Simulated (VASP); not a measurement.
GaSb: single point with PBE

Crystal: GaSb.

```
Ga Sb
1.0
    -2.62765    2.62765    1.66020
     2.62765   -2.62765    1.66020
     2.62765    2.62765   -1.66020
Ga Sb
1 1
Direct
  0.25000 0.75000 0.50000
  0.00000 0.00000 0.00000
```

```json
{
 "Program": "VASP 6.6.1",
 "Task": "single point",
 "Functional": "PBE",
 "Potentials or basis": "VASP PAW PBE potentials, release 64 (Ga_d, Sb)",
 "Cutoff": "520 eV",
 "k mesh": "16 × 16 × 16",
 "Occupations": "gaussian, width 0.15 eV",
 "Spin": "no spin polarisation"
}
```

The pressure is 4.3 GPa and the band gap on the k mesh is zero (bands 9 and 10 overlap by 5.28 eV).

Stress tensor (GPa, compression positive):
```
6.26 0.00 0.00
0.00 6.26 0.00
0.00 0.00 0.49
```

Levels at points of the mesh, in eV from the Fermi level:
```csv
k point,band 6,band 7,band 8,band 9,band 10,band 11,band 12,band 13
"(0.00, 0.00, 0.00)",-12.35,-1.91,-1.66,-1.66,3.68,4.11,6.52,7.46
"(0.50, 0.00, 0.00)",-8.91,-6.14,-2.26,-1.96,-1.09,2.24,3.63,5.62
"(0.50, 0.50, 0.00)",-10.54,-8.32,0.35,1.68,3.03,3.11,4.04,5.53
"(0.50, 0.50, 0.50)",-9.03,-5.80,-5.21,-5.21,2.10,3.49,11.44,11.44
```

Run time: 100 s on 1 thread of Intel(R) Xeon(R) 6975P-C (Granite Rapids) (shared host), peak memory 0.38 GiB.

Caveat: the stress differs along the axes, from 0 to 6 GPa; spin-orbit coupling is left out, which moves the levels of the heavy elements.
